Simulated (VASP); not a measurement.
A run of VASP 6.6.1 is set up as follows.

File INCAR:

```
  PREC = Accurate
  ENCUT = 520
  EDIFF = 1E-6
  ISMEAR = 0
  SIGMA = 0.04
  LREAL = F
  LASPH = T
  NELM = 120
  ALGO = Normal
  ISIF = 2
  LWAVE = F
  LCHARG = F
  LDIPOL = T
  IDIPOL = 3
  DIPOL = 0.5 0.5 0.645
  GGA = PS
  IVDW = 12
  NBANDS = 41
  GGA_COMPAT = F
  NELMDL = -8
```

File KPOINTS:

```
Automatic mesh
0
Gamma
  6 6 1
```

The input POSCAR:

```
C
1.0
    0.0000000000      6.3435864768      0.0000000000
   -5.4937070400     -3.1717932384      0.0000000000
    0.0000000000      0.0000000000     21.0800000000
C
14
Direct
    0.5238096667      0.9523810000      0.6448257693
    0.3809570181      0.2380777481      0.6448256828
    0.6666756117      0.6666623641      0.6438676417
    0.9524140088      0.0952607273      0.6448108318
    0.8095355969      0.3809239828      0.6448107471
    0.0952602336      0.8095283824      0.6448257065
    0.2380772566      0.5238023943      0.6448108154
    0.4761681599      0.7142777337      0.6443051243
    0.3333423006     -0.0000043126      0.6449675572
    0.6190602519      0.4285395222      0.6443050136
    0.9047984442      0.8571698245      0.6443050949
    0.7619252906      0.1428723314      0.6449647918
    0.0476359396      0.5714127215      0.6449647360
    0.1904656663      0.2857020392      0.6449647771
```

Potentials or basis: VASP PAW PBE potentials, release 64 (C).

The run is started by

```bash
$ cat potpaw_PBE.64/C/POTCAR > POTCAR
$ mpirun -np 1 vasp_std > vasp.out
```

Problem. What does it give for the band gap on the k mesh?

Solution. Zero (filled and empty bands touch).

Problem. What does it give for the dispersion energy per atom?

Solution. -0.049 eV.

Problem. What does it give for the largest force?

Solution. 0.054 eV/Å.

Forces on the atoms (eV/Å):
```
C    0.000  0.007 -0.022
C   -0.006 -0.003 -0.022
C    0.000  0.000  0.054
C    0.009 -0.007  0.004
C   -0.011 -0.005  0.004
C    0.006 -0.004 -0.022
C    0.002  0.012  0.004
C   -0.001  0.011  0.023
C    0.000  0.000  0.009
C   -0.009 -0.006  0.023
C    0.010 -0.004  0.023
C    0.013  0.001 -0.026
C   -0.006 -0.012 -0.026
C   -0.007  0.011 -0.026
```

Caveat: the PAW data sets were made with another functional, which shifts forces and pressure a little.

Cost: the PBEsol+D3(BJ) single point behind this (14 atoms in its input) took 7 min (wall time) on one MPI rank of Intel Xeon (Emerald Rapids). The host was shared, so the time is rough.
